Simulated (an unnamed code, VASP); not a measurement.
**One calculation of Be2Au, two programs**

```
Be Au
1.0
     3.22923    0.00000    0.00000
    -1.61461    2.79659    0.00000
     0.00000    0.00000    3.48671
Be Au
2 1
Direct
  0.33333 0.66667 0.50000
  0.66667 0.33333 0.50000
  0.00000 0.00000 0.00000
```

Alike in both runs: task single point; functional PBE; k mesh 6 × 6 × 6; occupations gaussian, width 0.1 eV; no spin polarisation.

|  | VASP | unnamed code |
| --- | --- | --- |
| version | VASP 6.6.1 | unnamed code |
| potentials or method | VASP PAW PBE potentials, release 64 (Be, Au) | scalar-relativistic, plane waves, PAW |
| plane-wave cutoff (eV) | 520 | 420 |
| valence electrons in the cell | 15 | 23 |

The unnamed code gave:

```
gap on the k mesh at the Fermi level (eV)                     : none
pressure (GPa)                                                : 20.5
traceless stress, the component that is largest in VASP (GPa) : -30.87
```

Problem. What did VASP give for the same quantities?

Solution. gap on the k mesh at the Fermi level (eV): none; pressure (GPa): 20.4; traceless stress, the component that is largest in VASP (GPa): -30.87.

A gap of «none» marks a metal or a gap that the smearing closes. VASP's potentials hold 15 valence electrons a cell and the unnamed code's 23, so a difference there can come from the potentials and not from the codes.

The k mesh is coarse, so the values compare programs but aren't converged. Neither program's run includes spin-orbit coupling.

Run times:

- unnamed code: 0.87 s of wall time on 1 thread of an Intel Xeon Platinum 8488C (Sapphire Rapids), started by `dft run input.yaml --threads 1 --pin off --max-ram 2560MiB --backend cpu --events-out ev --progress --plain --runs-dir out`.

Each time is that of a single run on a shared host, so it is rough. A time includes anything else that the run computed. The unnamed code was a development build. These times show the scale of the cost.
